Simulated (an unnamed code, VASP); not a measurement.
## SnGe7 in VASP and in the unnamed code

```
Sn Ge
1.0
     5.79071    0.00000    0.00000
     0.00000   -5.79071    0.00000
     0.00000    0.00000   -5.79071
Sn Ge
1 7
Direct
  0.00000 0.50000 0.50000
  0.50000 0.00000 0.50000
  0.50000 0.50000 0.00000
  0.00000 0.00000 0.00000
  0.25849 0.24151 0.24151
  0.74151 0.75849 0.24151
  0.74151 0.24151 0.75849
  0.25849 0.75849 0.75849
```

Alike in both runs: functional PBEsol; k mesh 6 × 6 × 6; occupations gaussian, width 0.1 eV; no spin polarisation.

The unnamed code relaxed the structure, and its values are those at the end. VASP's run is a single point on that final structure, the one shown.

|  | VASP | unnamed code |
| --- | --- | --- |
| version | VASP 6.6.1 | unnamed code |
| potentials or method | VASP PAW PBE potentials, release 64 (Sn_d, Ge_d) | scalar-relativistic, plane waves, PAW |
| plane-wave cutoff (eV) | 520 | 420 |
| valence electrons in the cell | 112 | 112 |

```tsv
	VASP	unnamed code	unnamed code less VASP
gap on the k mesh at the Fermi level (eV)	none	none	-
pressure (GPa)	-0.1	0.0	+0.09
```

VASP's potentials were made for PBE, not for PBEsol. A gap of «none» marks a metal or a gap that the smearing closes. The functional is the same, so the differences come from potentials, cutoffs and numerics.

How long it took:

- unnamed code: 87 s of wall time on 2 threads of an Intel Xeon at 2.5 GHz (Skylake/Cascade Lake), started by `dft run input.yaml --threads 2 --pin off --max-ram 5120MiB --backend cpu --events-out ev --progress --plain --runs-dir out`.

Each run was timed once on a shared host, so it is rough. The unnamed code's time covers its whole relaxation, of 4 steps. The unnamed code was a development build.
